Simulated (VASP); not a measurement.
# CaCu2Cl4 (I4/mmm) in VASP: settings compared, part 2 of 2

VASP 6.6.1. The steps go on from the part before.

### 3 Single point, r2SCAN+rVV10

This run uses another cell than the first one, of 20.75 Å³/atom.

The input, POSCAR:

```
CaCu2Cl4
1.0
   -3.3961417942      3.3961417942      3.1488882664
    3.3961417942     -3.3961417942      3.1488882664
    3.3961417942      3.3961417942     -3.1488882664
Ca Cu Cl
1 2 4
Direct
    0.0000000000      0.0000000000      0.0000000000
    0.7500000000      0.2500000000      0.5000000000
    0.2500000000      0.7500000000      0.5000000000
    0.2686446940      0.2686446940      0.5372893880
    0.7313553060      0.7313553060      0.4627106120
    0.2686446940      0.7313553060      0.0000000000
    0.7313553060      0.2686446940      0.0000000000
```

The input, INCAR.step1:

```
PREC = Accurate
ENCUT = 660
ISMEAR = -1
SIGMA = 0.03
LREAL = F
LASPH = T
NELM = 120
NBANDS = 39
GGA = PE
ALGO = Normal
EDIFF = 1E-5
LWAVE = T
LCHARG = F
GGA_COMPAT = F
```

The input, INCAR.step2:

```
PREC = Accurate
ENCUT = 660
EDIFF = 1E-6
ISMEAR = -1
SIGMA = 0.03
LREAL = F
LASPH = T
NELM = 120
ALGO = Normal
ISIF = 2
LWAVE = F
LCHARG = T
METAGGA = R2SCAN
LMIXTAU = T
LUSE_VDW = T
IVDW_NL = 2
BPARAM = 11.95
CPARAM = 0.0093
LELF = T
LVHAR = T
NBANDS = 39
ISTART = 1
GGA_COMPAT = F
```

The input, KPOINTS:

```
regular mesh
0
Gamma
  6 6 6
```

Potentials or basis: VASP PAW PBE potentials, release 64 (Ca_sv, Cu, Cl).

Command:

```bash
$ cat potpaw_PBE.64/Ca_sv/POTCAR potpaw_PBE.64/Cu/POTCAR potpaw_PBE.64/Cl/POTCAR > POTCAR
$ cp INCAR.step1 INCAR
$ mpirun -np 1 vasp_std > vasp.out
$ cp INCAR.step2 INCAR
$ mpirun -np 1 vasp_std > vasp.out
```

OUTCAR:

```text
PREC = Accurate
   ENCUT = 660
   EDIFF = 1E-6
   ISMEAR = -1
   LREAL = F
   LASPH = T
   NELM = 120
   ISIF = 2
   METAGGA = R2SCAN
   IVDW_NL = 2
   BPARAM = 11.95
   ISTART = 1

 ion  position               nearest neighbor table
   1  0.000  0.000  0.000-   4 2.58   5 2.58   7 2.58   6 2.58
   2  0.750  0.250  0.500-
   3  0.250  0.750  0.500-
   4  0.269  0.269  0.537-   1 2.58
   5  0.731  0.731  0.463-   1 2.58
   6  0.269  0.731  0.000-   1 2.58
   7  0.731  0.269  0.000-   1 2.58

  LATTYP: Found a body centered tetragonal cell.
 ALAT       =     6.7922835884
 C/A-ratio  =     0.9271957584

  Lattice vectors:

 A1 = (  -3.3961417942,   3.3961417942,   3.1488882664)
 A2 = (   3.3961417942,  -3.3961417942,   3.1488882664)
 A3 = (   3.3961417942,   3.3961417942,  -3.1488882664)

Analysis of symmetry for initial positions (statically):
=====================================================================
 Subroutine PRICEL returns:
 Original cell was already a primitive cell.

 Routine SETGRP: Setting up the symmetry group for a
 body centered tetragonal supercell.

 Subroutine GETGRP returns: Found 16 space group operations
 (whereof 16 operations were pure point group operations)
 out of a pool of 16 trial point group operations.

The static configuration has the point symmetry D_4h.

Analysis of symmetry for dynamics (positions and initial velocities):
=====================================================================
 Subroutine PRICEL returns:
 Original cell was already a primitive cell.

 Routine SETGRP: Setting up the symmetry group for a
 body centered tetragonal supercell.

 Subroutine GETGRP returns: Found 16 space group operations
 (whereof 16 operations were pure point group operations)
 out of a pool of 16 trial point group operations.

The dynamic configuration has the point symmetry D_4h.

 Subroutine INISYM returns: Found 16 space group operations
 (whereof 16 operations are pure point group operations),
 and found     1 'primitive' translations

----------------------------------------------------------------------------------------

                                     Primitive cell

  volume of cell :     145.2743

  direct lattice vectors                    reciprocal lattice vectors
    -3.396141794  3.396141794  3.148888266     0.000000000  0.147225891  0.158786199
     3.396141794 -3.396141794  3.148888266     0.147225891  0.000000000  0.158786199
     3.396141794  3.396141794 -3.148888266     0.147225891  0.147225891  0.000000000

  length of vectors
     5.743087627  5.743087627  5.743087627     0.216537572  0.216537572  0.208208851

  position of ions in fractional coordinates (direct lattice)
     0.000000000  0.000000000  0.000000000
     0.750000000  0.250000000  0.500000000
     0.250000000  0.750000000  0.500000000
     0.268644694  0.268644694  0.537289388
     0.731355306  0.731355306  0.462710612
     0.268644694  0.731355306  0.000000000
     0.731355306  0.268644694  0.000000000

  ion indices of the primitive-cell ions
   primitive index   ion index
                 1           1
                 2           2
                 3           3
                 4           4
[... 33 lines left out ...]
  0.166667 -0.000000  0.000000      8.000000
  0.333333 -0.000000  0.000000      8.000000
  0.500000 -0.000000  0.000000      4.000000
  0.166667  0.166667  0.000000      8.000000
  0.333333  0.166667  0.000000     16.000000
[... 16 lines left out ...]
 -0.333333 -0.333333  0.166667      8.000000
 -0.166667 -0.333333  0.166667      8.000000
 [... further k-points ...]
   k-points           NKPTS =     30   k-points in BZ     NKDIM =     30   number of bands    NBANDS=     39
   number of dos      NEDOS =    301   number of ions     NIONS =      7
   total plane-waves  NPLWV = 110592
   dimension x,y,z NGX =    48 NGY =   48 NGZ =   48
   dimension x,y,z NGXF=    96 NGYF=   96 NGZF=   96
   ions per type =               1   2   4
   NGX,Y,Z   is equivalent  to a cutoff of  13.89, 13.89, 13.89 a.u.
   NGXF,Y,Z  is equivalent  to a cutoff of  27.79, 27.79, 27.79 a.u.
 SYSTEM =  unknown system
   PREC   = accura    normal or accurate (medium, high low for compatibility)
   ISTART =      1    job   : 0-new  1-cont  2-samecut
   ICHARG =      0    charge: 1-file 2-atom 10-const
   ISPIN  =      1    spin polarized calculation?
   LNONCOLLINEAR =      F non collinear calculations
   LSORBIT =      F    spin-orbit coupling
   LASPH  =      T    aspherical Exc in radial PAW
   ENCUT  =  660.0 eV  48.51 Ry    6.96 a.u.  12.03 12.03 12.03*2*pi/ulx,y,z
   NELM   =    120;   NELMIN=  2; NELMDL=  0     # of ELM steps
   EDIFF  = 0.1E-05   stopping-criterion for ELM
   LREAL  =      F    real-space projection
   EDIFFG = 0.1E-04   stopping-criterion for IOM
   NSW    =      0    number of steps for IOM
   IBRION =     -1    ionic relax: 0-MD 1-quasi-New 2-CG
   NFREE  =      0    steps in history (QN), initial steepest desc. (CG)
   ISIF   =      2    stress and relaxation
   ISYM   =      2    0-nonsym 1-usesym 2-fastsym
   POTIM  = 0.5000    time-step for ionic-motion
   TEBEG  =    0.0;   TEEND  =   0.0 temperature during run
   PSTRESS=    0.0 pullay stress
   NELECT =      60.0000    total number of electrons
   NUPDOWN=      -1.0000    fix difference up-down
   EMIN   =  10.00;   EMAX   =-10.00  energy-range for DOS
   EFERMI =   0.00;   METHOD = LEGACY
   ISMEAR =    -1;   SIGMA  =   0.03  broadening in eV -4-tet -1-fermi 0-gaus
   EFERMI_NEDOS =   21; number of points for ismear=-14 and -15
   IALGO  =     38    algorithm
   IMIX   =      4    mixing-type and parameters
     AMIX     =   0.40;   BMIX     =  1.00
     AMIX_MAG =   1.60;   BMIX_MAG =  1.00
  volume/ion in A,a.u.               =      20.75       140.05
  Fermi-wavevector in a.u.,A,eV,Ry     =   1.219164  2.303887 20.223182  1.486362
  Thomas-Fermi vector in A             =   2.354426
   LORBIT       =      0    0 simple, 1 ext, 2 COOP (PROOUT), +10 PAW based schemes
   METAGGA = R2SCAN    functional components
   LHFCALC =     F    Hartree Fock is set to
   AEXX    =    0.0000 exact exchange contribution
   IVDW_NL    =     2    kernel type
   BPARAM     =11.9500
   IVDW    =     0    specifies the selected vdW correction
   LEPSILON=     F    determine dielectric tensor
   LRPA    =     F    only Hartree local field effects (RPA)
 non-spin polarized calculation
  energy-cutoff  :      660.00
  volume of cell :      145.27
 maximum number of plane-waves:      5618
   NGX = 25   NGY = 25   NGZ = 25

 number of electron      59.9999986 magnetization

 Free energy of the ion-electron system (eV)
  ---------------------------------------------------
  ext. energy  EPLUGINS =         0.00000000
  ---------------------------------------------------
  free energy    TOTEN  =       -58.10681197 eV

  energy without entropy =      -58.10681013  energy(sigma->0) =      -58.10681105

 E-fermi :   3.4980     XC(G=0): -10.0233

 val. band max:        3.2270128108   @ k =   0.5000   0.5000   0.5000
 cond. band min:       3.7400525842   @ k =   0.0000   0.0000   0.0000
 fundamental gap:      0.5130397734
 Fermi energy:         3.4979953546

 k-point     1 :       0.0000    0.0000    0.0000
  band No.  band energies     occupation
      1     -38.7416      2.00000
      2     -18.9982      2.00000
      3     -18.9386      2.00000
      4     -18.9386      2.00000
      5     -13.1439      2.00000
      6     -12.2898      2.00000
[... 997 lines left out ...]
     38       9.9896      0.00000
     39      10.1148      0.00000

 [... further k-points ...]

------------------------ aborting loop because EDIFF is reached ----------------------------------------

  FORCE on cell =-STRESS in cart. coord.  units (eV):
  Direction    XX          YY          ZZ          XY          YZ          ZX
  --------------------------------------------------------------------------------------
  -------------------------------------------------------------------------------------
  Total        0.2217693      0.2217693     -0.0248442      0.0000000      0.0000000      0.0000000
  in kB        2.4458123      2.4458123     -0.2739971      0.0000000      0.0000000      0.0000000
  external PRESSURE =       1.5392092 kB  Pullay stress =       0.0000000 kB

 VOLUME and BASIS-vectors are now :
 -----------------------------------------------------------------------------
  energy-cutoff  :      660.00
  volume of cell :      145.27
      direct lattice vectors                 reciprocal lattice vectors
    -3.396141794  3.396141794  3.148888266     0.000000000  0.147225891  0.158786199
     3.396141794 -3.396141794  3.148888266     0.147225891  0.000000000  0.158786199
     3.396141794  3.396141794 -3.148888266     0.147225891  0.147225891  0.000000000

 POSITION                                       TOTAL-FORCE (eV/Angst)
 -----------------------------------------------------------------------------------
      0.00000      0.00000      0.00000        -0.000000     -0.000000     -0.000000
      0.00000      3.39614      1.57444        -0.000000     -0.000000     -0.000000
      3.39614      0.00000      1.57444         0.000000     -0.000000     -0.000000
      1.82471      1.82471      0.00000         0.030900      0.030900      0.000000
      1.57143      1.57143      3.14889        -0.030900     -0.030900      0.000000
      1.57143     -1.57143      3.14889        -0.030900      0.030900     -0.000000
     -1.57143      1.57143      3.14889         0.030900     -0.030900     -0.000000
 -----------------------------------------------------------------------------------
    total drift:                                0.000000      0.000000     -0.000000

  FREE ENERGIE OF THE ION-ELECTRON SYSTEM (eV)
  ---------------------------------------------------
  free  energy   TOTEN  =       -58.1068119689 eV

  energy  without entropy=      -58.1068101263  energy(sigma->0) =      -58.10681105
```

Wall time 38 min (1 thread of Oxide Virtual Turin-like, shared host); peak memory 0.87 GiB.

Results:

- Free energy: -58.1068 eV
- Pressure: 0.2 GPa
- Largest force: 0.044 eV/Å
- Band gap on the k mesh: 0.51 eV (least direct gap 1.25 eV)

Forces on the atoms (eV/Å):
```
Ca   0.000  0.000  0.000
Cu   0.000  0.000  0.000
Cu   0.000  0.000  0.000
Cl   0.031  0.031  0.000
Cl  -0.031 -0.031  0.000
Cl  -0.031  0.031  0.000
Cl   0.031 -0.031  0.000
```

Caveat: semilocal functionals underestimate gaps, and a narrow one can read as zero; the PAW data sets were made with another functional, which shifts forces and pressure a little. A k mesh can miss the band edges.

### 4 Relaxation of cell and atoms, PBEsol

This run uses another cell than the first one, of 28.19 Å³/atom.

The input, INCAR:

```
SYSTEM = CaCu2Cl4
  PREC = Accurate
  ENCUT = 600
  EDIFF = 1E-7
  ISMEAR = -1
  SIGMA = 0.03
  LREAL = .False.
  LASPH = .True.
  NELM = 120
  ALGO = Normal
  ISIF = 3
  LWAVE = .False.
  LCHARG = .False.
  GGA = PS
  IBRION = 2
  NSW = 100
  EDIFFG = -0.01
  GGA_COMPAT = .False.
  NELMIN = 4
```

The input, KPOINTS:

```
Automatic mesh
0
Gamma
  4 4 4
  0 0 0
```

The input, POSCAR:

```
CaCu2Cl4
1.0
   -3.9162128600      3.9162128600      3.2170993500
    3.9162128600     -3.9162128600      3.2170993500
    3.9162128600      3.9162128600     -3.2170993500
Ca Cu Cl
1 2 4
Direct
    0.0000000000      0.0000000000      0.0000000000
    0.7500000000      0.2500000000      0.5000000000
    0.2500000000      0.7500000000      0.5000000000
    0.3009082100      0.3009082100      0.6018164200
    0.6990917900      0.6990917900      0.3981835800
    0.3009082100      0.6990917900      0.0000000000
    0.6990917900      0.3009082100      0.0000000000
```

Potentials or basis: VASP PAW PBE potentials, release 64 (Ca_sv, Cu, Cl).

Command:

```bash
$ cat potpaw_PBE.64/Ca_sv/POTCAR potpaw_PBE.64/Cu/POTCAR potpaw_PBE.64/Cl/POTCAR > POTCAR
$ mpirun -np 1 vasp_std > vasp.out
```

OUTCAR:

```text
SYSTEM = CaCu2Cl4
   PREC = Accurate
   ENCUT = 600
   EDIFF = 1E-7
   ISMEAR = -1
   LREAL = .False.
   LASPH = .True.
   NELM = 120
   ISIF = 3
   GGA = PS
   IBRION = 2
   NSW = 100
   EDIFFG = -0.01
   NELMIN = 4

 ion  position               nearest neighbor table
   1  0.000  0.000  0.000-
   2  0.750  0.250  0.500-
   3  0.250  0.750  0.500-
   4  0.301  0.301  0.602-
   5  0.699  0.699  0.398-
   6  0.301  0.699  0.000-
   7  0.699  0.301  0.000-

  LATTYP: Found a body centered tetragonal cell.
 ALAT       =     7.8324257200
 C/A-ratio  =     0.8214822496

  Lattice vectors:

 A1 = (  -3.9162128600,   3.9162128600,   3.2170993500)
 A2 = (   3.9162128600,  -3.9162128600,   3.2170993500)
 A3 = (   3.9162128600,   3.9162128600,  -3.2170993500)

Analysis of symmetry for initial positions (statically):
=====================================================================
 Subroutine PRICEL returns:
 Original cell was already a primitive cell.

 Routine SETGRP: Setting up the symmetry group for a
 body centered tetragonal supercell.

 Subroutine GETGRP returns: Found 16 space group operations
 (whereof 16 operations were pure point group operations)
 out of a pool of 16 trial point group operations.

The static configuration has the point symmetry D_4h.

[... 167 lines left out ...]
  Total      -11.4563290    -11.4563290     -7.9514956      0.0000000     -0.0000000      0.0000000
  in kB      -93.0034408    -93.0034408    -64.5509089      0.0000000     -0.0000000      0.0000000
  external PRESSURE =     -83.5192635 kB  Pullay stress =       0.0000000 kB
[... 104 lines left out ...]
  FREE ENERGIE OF THE ION-ELECTRON SYSTEM (eV)
  ---------------------------------------------------
  free  energy   TOTEN  =       -23.4690441417 eV

  energy  without entropy=      -23.4675506607  energy(sigma->0) =      -23.46829740

 E-fermi :   4.5622     XC(G=0): -10.3123

 val. band max:        4.5356171627   @ k =   0.5000   0.5000   0.5000
 cond. band min:       4.5838414367   @ k =   0.0000   0.0000   0.0000
 fundamental gap:      0.0482242740
 Fermi energy:         4.5622132057

 k-point     1 :       0.0000    0.0000    0.0000
  band No.  band energies     occupation
      1     -35.5720      2.00000
      2     -16.7891      2.00000
      3     -16.7891      2.00000
      4     -16.7705      2.00000
      5     -11.6988      2.00000
      6     -10.5999      2.00000
[... 496 lines left out ...]
     35       8.7036      0.00000
     36       9.4007      0.00000

[... ionic steps 4 to 8 ...]

--------------------------------------- Ionic step        9  -------------------------------------------

 number of electron      60.0000010 magnetization

------------------------ aborting loop because EDIFF is reached ----------------------------------------
[... 77 lines left out ...]
--------------------------------------- Ionic step       11  -------------------------------------------

 number of electron      60.0000011 magnetization

 Free energy of the ion-electron system (eV)
  ---------------------------------------------------
  ext. energy  EPLUGINS =         0.00000000
  ---------------------------------------------------
  free energy    TOTEN  =       -24.10066066 eV

  energy without entropy =      -24.09882921  energy(sigma->0) =      -24.09974494

 E-fermi :   3.6366     XC(G=0):  -9.8646

 val. band max:        3.6065828748   @ k =   0.5000   0.5000   0.5000
 cond. band min:       3.6508206513   @ k =   0.0000   0.0000   0.0000
 fundamental gap:      0.0442377765
 Fermi energy:         3.6366185586

 k-point     1 :       0.0000    0.0000    0.0000
  band No.  band energies     occupation
      1     -36.5008      2.00000
      2     -17.7020      2.00000
      3     -17.6760      2.00000
      4     -17.6760      2.00000
      5     -12.1260      2.00000
      6     -11.1995      2.00000
[... 530 lines left out ...]
  FREE ENERGIE OF THE ION-ELECTRON SYSTEM (eV)
  ---------------------------------------------------
  free  energy   TOTEN  =       -24.1006606615 eV

  energy  without entropy=      -24.0988292117  energy(sigma->0) =      -24.09974494

 reached required accuracy - stopping structural energy minimisation
```

CONTCAR:

```text
CaCu2Cl4
   1.00000000000000
    -3.3670240883600733    3.3670240883600733    3.1020619556302687
     3.3670240883600733   -3.3670240883600733    3.1020619556302687
     3.3670240883600733    3.3670240883600733   -3.1020619556302687
  Ca              Cu              Cl
     1     2     4
Direct
     0.0000000000000000    0.0000000000000000    0.0000000000000000
     0.7500000000000000    0.2500000000000000    0.5000000000000000
     0.2500000000000000    0.7500000000000000    0.5000000000000000
     0.2697952760246593    0.2697952760246593    0.5395905520493115
     0.7302047239753406    0.7302047239753406    0.4604094479506885
     0.2697952760246593    0.7302047239753406    0.0000000000000000
     0.7302047239753406    0.2697952760246593    0.0000000000000000

  0.00000000E+00  0.00000000E+00  0.00000000E+00
  0.00000000E+00  0.00000000E+00  0.00000000E+00
  0.00000000E+00  0.00000000E+00  0.00000000E+00
  0.00000000E+00  0.00000000E+00  0.00000000E+00
  0.00000000E+00  0.00000000E+00  0.00000000E+00
  0.00000000E+00  0.00000000E+00  0.00000000E+00
  0.00000000E+00  0.00000000E+00  0.00000000E+00
```

It took 54 min on 1 thread of Oxide Virtual Turin-like, shared host; peak memory 0.47 GiB.

Results:

| Quantity | Value |
| --- | --- |
| Free energy | -24.1007 eV |
| Relaxed volume | 20.10 Å³/atom |
| Relaxed cell | a = 5.683 Å, b = 5.683 Å, c = 5.683 Å, α = 107.33°, β = 107.33°, γ = 113.83° |
| Space group after relaxing (to 0.1 Å) | I4/mmm (No. 139) |
| Energy gained by relaxing | 548.9 meV/atom |
| Ionic steps | 11 |
| Pressure after relaxing | 0.0 GPa |
| Largest force after relaxing | 0.007 eV/Å |
| Band gap on the k mesh | 0.04 eV (least direct gap 0.90 eV) |

Forces in eV/Å, atoms in the order of the input:
```
Ca   0.000  0.000  0.000
Cu   0.000  0.000  0.000
Cu   0.000  0.000  0.000
Cl   0.005  0.005  0.000
Cl  -0.005 -0.005  0.000
Cl  -0.005  0.005  0.000
Cl   0.005 -0.005  0.000
```

The path:
| step | energy change (eV) | largest force (eV/Å) | pressure (GPa) | volume (Å³) |
| --- | --- | --- | --- | --- |
| 1 | 0.0000 | 1.3177 | -8.35 | 197.36 |
| 2 | -2.2987 | 1.4977 | -6.32 | 158.25 |
| 3 | -3.2106 | 1.3923 | 1.04 | 130.79 |
| 4 | -3.2116 | 1.3420 | 2.72 | 127.47 |
| 5 | -3.2153 | 1.3614 | 2.10 | 128.67 |
| 6 | -3.5875 | 0.5783 | 2.99 | 128.76 |
| 7 | -3.6787 | 0.1768 | 4.56 | 128.81 |
| 8 | -3.8341 | 0.1085 | -0.39 | 142.81 |
| 9 | -3.8370 | 0.1166 | 0.08 | 140.99 |
| 10 | -3.8414 | 0.0518 | 0.04 | 140.80 |
| 11 | -3.8422 | 0.0066 | 0.03 | 140.67 |

Final structure:
```cif
data_structure
_symmetry_space_group_name_H-M 'P 1'
_symmetry_Int_Tables_number 1
_cell_length_a 5.6830
_cell_length_b 5.6830
_cell_length_c 5.6830
_cell_angle_alpha 107.335
_cell_angle_beta 107.335
_cell_angle_gamma 113.835
_cell_volume 140.67
loop_
_atom_site_label
_atom_site_type_symbol
_atom_site_fract_x
_atom_site_fract_y
_atom_site_fract_z
_atom_site_occupancy
Ca1 Ca 0.00000 0.00000 0.00000 1
Cu1 Cu 0.75000 0.25000 0.50000 1
Cu2 Cu 0.25000 0.75000 0.50000 1
Cl1 Cl 0.26980 0.26980 0.53959 1
Cl2 Cl 0.73020 0.73020 0.46041 1
Cl3 Cl 0.26980 0.73020 0.00000 1
Cl4 Cl 0.73020 0.26980 0.00000 1
```

Caveat: the volume moved by over 15 % at a fixed basis, so the end points are rough; semilocal functionals underestimate gaps, and a narrow one can read as zero; the PAW data sets were made with another functional, which shifts forces and pressure a little. A k mesh can miss the band edges.

### 5 Overview

| task | level | cell | k mesh | cutoff (eV) | gap on the mesh (eV) | pressure (GPa) | largest force (eV/Å) |
| --- | --- | --- | --- | --- | --- | --- | --- |
| single point | PBEsol | a = 5.682 Å, angles 107.3, 107.3, 113.8°, 7 atoms, atomic positions A | 4 × 4 × 4 | 600 | 0.05 | 0.1 | 0.03 |
| single point | r2SCAN+rVV10 | a = 5.743 Å, angles 107.5, 107.5, 113.5°, 7 atoms, atomic positions B | 6 × 6 × 6 | 660 | 0.51 | 0.2 | 0.04 |
| relaxation of cell and atoms | PBEsol | relaxed from a = 6.405 Å, angles 104.6, 104.6, 119.7°, 7 atoms, atomic positions C | 4 × 4 × 4 | 600 | 0.04 | 0.0 | 0.01 |

Alike in all rows: potentials or basis VASP PAW PBE potentials, release 64 (Ca_sv, Cu, Cl); no spin polarisation; smearing fermi-dirac 0.03 eV.

Caveats: semilocal functionals underestimate gaps, and a narrow one can read as zero; the PAW data sets were made with another functional, which shifts forces and pressure a little; the volume moved by over 15 % at a fixed basis, so the end points are rough (at least some runs).

Absolute energies hang on the potentials; compare differences alone.
